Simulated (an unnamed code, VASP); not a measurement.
## One calculation of Na, two programs

File INCAR:

```
ALGO = Normal ; EDIFF = 1E-6
ENCUT = 520 ; GGA = CA
ISIF = 2 ; ISMEAR = -1
LASPH = True ; LCHARG = False
LREAL = False ; LWAVE = False
NBANDS = 10 ; NELM = 60
PREC = Accurate ; SIGMA = 0.1
```

File KPOINTS:

```
k-points
0
Gamma
  11 11 11
```

Contents of POSCAR:

```
Na
1.0
    3.4265236144      0.0000000000      0.0000000000
    0.0000000000      3.4265236144      0.0000000000
    0.0000000000      0.0000000000      3.4265236144
Na
1
Direct
    0.0000000000      0.0000000000      0.0000000000
```

Input for the unnamed code:

```yaml
crystal:
  lattice:
    - [3.4265236144, 0.0, 0.0]
    - [0.0, 3.4265236144, 0.0]
    - [0.0, 0.0, 3.4265236144]
  atoms:
    - { symbol: Na, position: [0.0, 0.0, 0.0] }
hamiltonian:
  xc: lda
  pseudopotentials:
    kind: paw
    paw:
      Na: "pseudopotentials/Na.paw"
basis:
  ecutwfc: 420
  fft_grid_basis: typed
kpoints:
  mp_grid: { grid: [11, 11, 11], shift: [0, 0, 0] }
magnetization:
  spin_polarized: false
scf:
  occupations: { method: fermi_dirac, width: 0.1 }
  lower_state_search: "off"
output:
  stress: true
```

Alike in both runs: task single point; functional LDA; k mesh 11 × 11 × 11; occupations fermi-dirac, width 0.1 eV; no spin polarisation.

```csv
,VASP,unnamed code
version,VASP 6.6.1,unnamed code
potentials or method,"VASP PAW LDA potentials, release 64 (Na_pv), cutoff 520 eV","plane waves (420 eV) with PAW, scalar-relativistic"
valence electrons in the cell,7,9
```

|  | VASP | unnamed code | unnamed code less VASP |
| --- | --- | --- | --- |
| pressure (GPa) | -0.7 | -0.7 | +0.03 |

LDA's correlation is that of Perdew and Zunger in VASP and of Perdew and Wang (1992) in the unnamed code. VASP's potentials hold 7 valence electrons a cell and the unnamed code's 9, so a difference there can come from the potentials and not from the codes.

Cost of the runs:

|  | unnamed code | VASP |
| --- | --- | --- |
| wall time | 0.7 s | not given |
| run on | 2 threads | 1 core |
| processor | Intel Xeon Platinum 8259CL (Skylake/Cascade Lake) | Intel Xeon Platinum 8259CL (Skylake/Cascade Lake) |
| launch command | `dft run input.yaml --threads 2 --pin off --max-ram 5120MiB --backend cpu --events-out ev --progress --plain --runs-dir out` | `mpirun -np 1 vasp_std > vasp.out` |

Each run was timed once on a host shared with other jobs, which can slow it. A run may also have computed things that aren't shown. The unnamed code was a development build. These times show the scale of the cost.
